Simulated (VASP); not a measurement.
Wanted: the native input for a VASP 6.6.1 run.

```
Task                   : single point
Functional             : PBEsol
Potentials or basis    : VASP PAW PBE potentials, release 64 (Gd)
Cutoff                 : 520 eV
k mesh                 : 17 × 17 × 9
Occupations            : fermi-dirac, width 0.08 eV
Spin                   : collinear spin, ferromagnetic start
Starting moments       : [7.0, 7.0] μB
Dipole correction      : no
Further INCAR settings : ALGO = Normal; EDIFF = 1e-07; NBANDS = 29
```

The structure of Gd lies in POSCAR:

```
Gd
1.0
    2.5669332559      0.0000000000      0.0000000000
   -1.2834666280      2.2230294095      0.0000000000
    0.0000000000      0.0000000000      4.3982276259
Gd
2
Direct
    0.3333333333      0.6666666667      0.2500000000
    0.6666666667      0.3333333333      0.7500000000
```

One way to write it, as run:

INCAR

```
  PREC = Accurate
  ENCUT = 520
  EDIFF = 1E-7
  ISMEAR = -1
  SIGMA = 0.08
  LREAL = False
  LASPH = True
  NELM = 150
  ALGO = Normal
  ISIF = 2
  LWAVE = False
  LCHARG = False
  ISPIN = 2
  MAGMOM = 7 7
  LORBIT = 11
  LMAXMIX = 6
  GGA = PS
  NBANDS = 29
```

KPOINTS

```
Automatic mesh
0
Gamma
  17 17 9
```

Potentials or basis: VASP PAW PBE potentials, release 64 (Gd).

Command:

```console
$ cat potpaw_PBE.64/Gd/POTCAR > POTCAR
$ mpirun -np 1 vasp_std > vasp.out
```

It gave:

The pressure is 143.7 GPa and the net moment is 12.86 μB per cell. The site moments are Gd +6.28 μB and the valence electrons inside the program's atomic spheres are Gd 16.46.

Caveat: the cell stands under pressure; the PAW data sets were made with another functional, which shifts forces and pressure a little.

Wall time 7.1 min on 1 thread of Intel Xeon 8481C, on a shared host, peak memory 0.31 GiB.
